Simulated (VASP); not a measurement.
# HfC (P6_3/mmc) in VASP: single point with HSE06

Aim: the single point of HfC with HSE06.

Everything below comes from runs of VASP 6.6.1. Logs are shortened: lines on timing, memory, paths and dates and some standing lists are left out, and cuts for length are marked.

## 1. The cell of the first run

It takes space group P6_3/mmc (No. 194, hexagonal). Conventional cell: a = 3.306 Å, b = 3.306 Å, c = 5.252 Å, α = 90.00°, β = 90.00°, γ = 120.00°. Hf (site symmetry -6m2) has 6 C at 2.32 Å within 3.1 Å. C (site symmetry -3m) has 6 Hf at 2.32 Å and 2 C at 2.63 Å within 3.1 Å.

## 2. Single point, HSE06

Contents of POSCAR:

```
HfC
1.0
    3.3064071819      0.0000000000      0.0000000000
   -1.6532035909      2.8634326148      0.0000000000
    0.0000000000      0.0000000000      5.2524184567
Hf C
2 2
Direct
    0.3333333333      0.6666666667      0.2500000000
    0.6666666667      0.3333333333      0.7500000000
    0.0000000000      0.0000000000      0.5000000000
    0.0000000000      0.0000000000      0.0000000000
```

Contents of INCAR.step1:

```
PREC     = Accurate       # precision mode
ENCUT    = 520            # plane-wave cutoff, eV
EDIFF    = 1E-5           # SCF threshold, eV
ISMEAR   = -1             # smearing method
SIGMA    = 0.05           # smearing width, eV
LREAL    = F              # projectors in reciprocal space
LASPH    = T              # aspherical terms in the spheres
NELM     = 80             # most SCF steps
ALGO     = Normal         # electronic algorithm
ISIF     = 2              # what is computed and relaxed
LWAVE    = T              # write WAVECAR
LCHARG   = F              # write CHGCAR
GGA      = PE             # functional
NBANDS   = 22             # bands
KPAR     = 4
```

Contents of INCAR.step2:

```
PREC     = Accurate       # precision mode
ENCUT    = 520            # plane-wave cutoff, eV
EDIFF    = 1E-6           # SCF threshold, eV
ISMEAR   = -1             # smearing method
SIGMA    = 0.05           # smearing width, eV
LREAL    = F              # projectors in reciprocal space
LASPH    = T              # aspherical terms in the spheres
NELM     = 80             # most SCF steps
ALGO     = Normal         # electronic algorithm
ISIF     = 2              # what is computed and relaxed
LWAVE    = F              # write WAVECAR
LCHARG   = F              # write CHGCAR
GGA      = PE             # functional
LHFCALC  = T              # exact exchange
HFSCREEN = 0.2079         # screening, 1/A
PRECFOCK = Normal       
ISTART   = 1            
NBANDS   = 22             # bands
KPAR     = 4
```

Contents of KPOINTS:

```
Automatic mesh
0
Gamma
  6 6 4
```

Potentials or basis: VASP PAW PBE potentials, release 64 (Hf_pv, C).

On the command line:

```sh
$ cat potpaw_PBE.64/Hf_pv/POTCAR potpaw_PBE.64/C/POTCAR > POTCAR
$ cp INCAR.step1 INCAR
$ mpirun -np 4 vasp_std > vasp.out
$ cp INCAR.step2 INCAR
$ mpirun -np 4 vasp_std > vasp.out
```

OUTCAR:

```text
PREC = Accurate
   ENCUT = 520
   EDIFF = 1E-6
   ISMEAR = -1
   LREAL = F
   LASPH = T
   NELM = 80
   ISIF = 2
   GGA = PE
   LHFCALC = T
   HFSCREEN = 0.2079
   PRECFOCK = Normal
   ISTART = 1

 ion  position               nearest neighbor table
   1  0.333  0.667  0.250-   3 2.32   4 2.32   3 2.32   4 2.32   3 2.32   4 2.32   2 3.25   2 3.25
                             2 3.25   2 3.25   2 3.25   2 3.25
   2  0.667  0.333  0.750-   3 2.32   4 2.32   3 2.32   4 2.32   3 2.32   4 2.32   1 3.25   1 3.25
                             1 3.25   1 3.25   1 3.25   1 3.25
   3  0.000  0.000  0.500-   1 2.32   2 2.32   1 2.32   2 2.32   2 2.32   1 2.32
   4  0.000  0.000  0.000-   1 2.32   2 2.32   1 2.32   2 2.32   2 2.32   1 2.32

  LATTYP: Found a hexagonal cell.
 ALAT       =     3.3064071819
 C/A-ratio  =     1.5885576602

  Lattice vectors:

 A1 = (   3.3064071819,   0.0000000000,   0.0000000000)
 A2 = (  -1.6532035909,   2.8634326148,   0.0000000000)
 A3 = (   0.0000000000,   0.0000000000,   5.2524184567)

Analysis of symmetry for initial positions (statically):
=====================================================================
 Subroutine PRICEL returns:
 Original cell was already a primitive cell.

 Routine SETGRP: Setting up the symmetry group for a
 hexagonal supercell.

 Subroutine GETGRP returns: Found 24 space group operations
 (whereof 12 operations were pure point group operations)
 out of a pool of 24 trial point group operations.

The static configuration has the point symmetry D_3d.
 The point group associated with its full space group is D_6h.

Analysis of symmetry for dynamics (positions and initial velocities):
=====================================================================
 Subroutine PRICEL returns:
 Original cell was already a primitive cell.

 Routine SETGRP: Setting up the symmetry group for a
 hexagonal supercell.

 Subroutine GETGRP returns: Found 24 space group operations
 (whereof 12 operations were pure point group operations)
 out of a pool of 24 trial point group operations.

The dynamic configuration has the point symmetry D_3d.
 The point group associated with its full space group is D_6h.

 Subroutine INISYM returns: Found 24 space group operations
 (whereof 12 operations are pure point group operations),
 and found     1 'primitive' translations

[... 99 lines left out ...]
   NFREE  =      0    steps in history (QN), initial steepest desc. (CG)
   ISIF   =      2    stress and relaxation
   ISYM   =      3    0-nonsym 1-usesym 2-fastsym
   POTIM  = 0.5000    time-step for ionic-motion
   TEBEG  =    0.0;   TEEND  =   0.0 temperature during run
   PSTRESS=    0.0 pullay stress
   NELECT =      28.0000    total number of electrons
   NUPDOWN=      -1.0000    fix difference up-down
   EMIN   =  10.00;   EMAX   =-10.00  energy-range for DOS
   EFERMI =   0.00;   METHOD = LEGACY
   ISMEAR =    -1;   SIGMA  =   0.05  broadening in eV -4-tet -1-fermi 0-gaus
   EFERMI_NEDOS =   21; number of points for ismear=-14 and -15
   IALGO  =     38    algorithm
   IMIX   =      1    mixing-type and parameters
     AMIX     =   0.40;   BMIX     =  1.00
     AMIX_MAG =   1.60;   BMIX_MAG =  1.00
  volume/ion in A,a.u.               =      12.43        83.90
  Fermi-wavevector in a.u.,A,eV,Ry     =   1.351844  2.554615 24.864411  1.827483
  Thomas-Fermi vector in A             =   2.479232
   LORBIT       =      0    0 simple, 1 ext, 2 COOP (PROOUT), +10 PAW based schemes
   GGA     = PE    functional components
   LHFCALC =     T    Hartree Fock is set to
   PRECFOCK=normal    Normal, Fast or Accurate (Low or Medium for compatibility)
   ENCUT4O =  -1.0   cutoff for four orbital integrals eV
   NKREDX  =     1    reduce k-point grid by
   NKREDY  =     1    reduce k-point grid by
   NKREDZ  =     1    reduce k-point grid by
   AEXX    =    0.2500 exact exchange contribution
   HFSCREEN=    0.2079 screening length (either q_TF or 0.3 A-1)
   HFSCREENC=   0.2079 screening length for correlation (either q_TF or 0.3 A-1)
   ENCUTFOCK=  -1.0 apply spherical cutoff to Coloumb kernel
   IVDW    =     0    specifies the selected vdW correction
   LEPSILON=     F    determine dielectric tensor
   LRPA    =     F    only Hartree local field effects (RPA)
 non-spin polarized calculation
  energy-cutoff  :      520.00
  volume of cell :       49.73
 maximum number of plane-waves:      1363
 NGX is ok and might be reduce to    28

 number of electron      27.9999998 magnetization

 Free energy of the ion-electron system (eV)
  ---------------------------------------------------
  ext. energy  EPLUGINS =         0.00000000
  ---------------------------------------------------
  free energy    TOTEN  =       -47.09011337 eV

  energy without entropy =      -47.08471218  energy(sigma->0) =      -47.08741278

 E-fermi :   6.2128     XC(G=0): -10.1050

 val. band max:        6.1617963193   @ k =   0.1667   0.1667   0.2500
 cond. band min:       6.3861293220   @ k =   0.1667  -0.0000   0.0000
 fundamental gap:      0.2243330028
 Fermi energy:         6.2128189881

 k-point     1 :       0.0000    0.0000    0.0000
  band No.  band energies     occupation
      1     -26.5743      2.00000
      2     -25.8879      2.00000
      3     -25.8879      2.00000
      4     -25.8073      2.00000
      5     -25.8073      2.00000
      6     -25.7285      2.00000
[... 514 lines left out ...]
     21      14.7631      0.00000
     22      14.7631      0.00000

------------------------ aborting loop because EDIFF is reached ----------------------------------------

  FORCE on cell =-STRESS in cart. coord.  units (eV):
  Direction    XX          YY          ZZ          XY          YZ          ZX
  --------------------------------------------------------------------------------------
  -------------------------------------------------------------------------------------
  Total       -0.9021915     -0.9021915     -0.9206553     -0.0000000     -0.0000000      0.0000000
  in kB      -29.0674332    -29.0674332    -29.6623118     -0.0000000     -0.0000000      0.0000000
  external PRESSURE =     -29.2657261 kB  Pullay stress =       0.0000000 kB

 VOLUME and BASIS-vectors are now :
 -----------------------------------------------------------------------------
  energy-cutoff  :      520.00
  volume of cell :       49.73
      direct lattice vectors                 reciprocal lattice vectors
     3.306407182  0.000000000  0.000000000     0.302443089  0.174615599  0.000000000
    -1.653203591  2.863432615  0.000000000     0.000000000  0.349231197  0.000000000
     0.000000000  0.000000000  5.252418457     0.000000000  0.000000000  0.190388486

 POSITION                                       TOTAL-FORCE (eV/Angst)
 -----------------------------------------------------------------------------------
     -0.00000      1.90896      1.31310         0.000000     -0.000000      0.000000
      1.65320      0.95448      3.93931        -0.000000      0.000000     -0.000000
      0.00000      0.00000      2.62621        -0.000000     -0.000000     -0.000000
      0.00000      0.00000      0.00000        -0.000000     -0.000000     -0.000000
 -----------------------------------------------------------------------------------
    total drift:                               -0.000000     -0.000000      0.000000

  FREE ENERGIE OF THE ION-ELECTRON SYSTEM (eV)
  ---------------------------------------------------
  free  energy   TOTEN  =       -47.0901133653 eV

  energy  without entropy=      -47.0847121849  energy(sigma->0) =      -47.08741278
```

It took 50 min on 4 MPI ranks of Oxide Virtual Turin-like, shared host; peak memory 0.28 GiB.

Results:

```
Free energy            : -47.0901 eV
Pressure               : -2.9 GPa
Band gap on the k mesh : zero (bands 14 and 15 overlap by 1.58 eV)
```

Levels at points of the mesh, in eV from the Fermi level:
```
           k point  band 11  band 12  band 13  band 14  band 15  band 16  band 17  band 18
(0.00, 0.00, 0.00)    -3.45    -1.35    -1.35     1.53     2.07     2.07     2.67     2.67
(0.50, 0.00, 0.00)    -3.95    -3.94    -1.75    -1.30     1.78     5.27     5.61     5.91
(0.00, 0.00, 0.50)    -2.92    -2.92    -2.92    -2.92     4.79     4.79     4.79     4.79
(0.50, 0.00, 0.50)    -3.36    -3.36    -2.74    -2.74     1.81     1.81     5.83     5.83
```

Caveat: the k points lie up to 0.37 Å⁻¹ apart, too coarse for converged energies and pressures of a metal; the PAW data sets were made with another functional, which shifts forces and pressure a little; spin-orbit coupling is left out, which moves the levels of the heavy elements.

The gap in the log of VASP goes by the Fermi energy; the results here count the filled bands.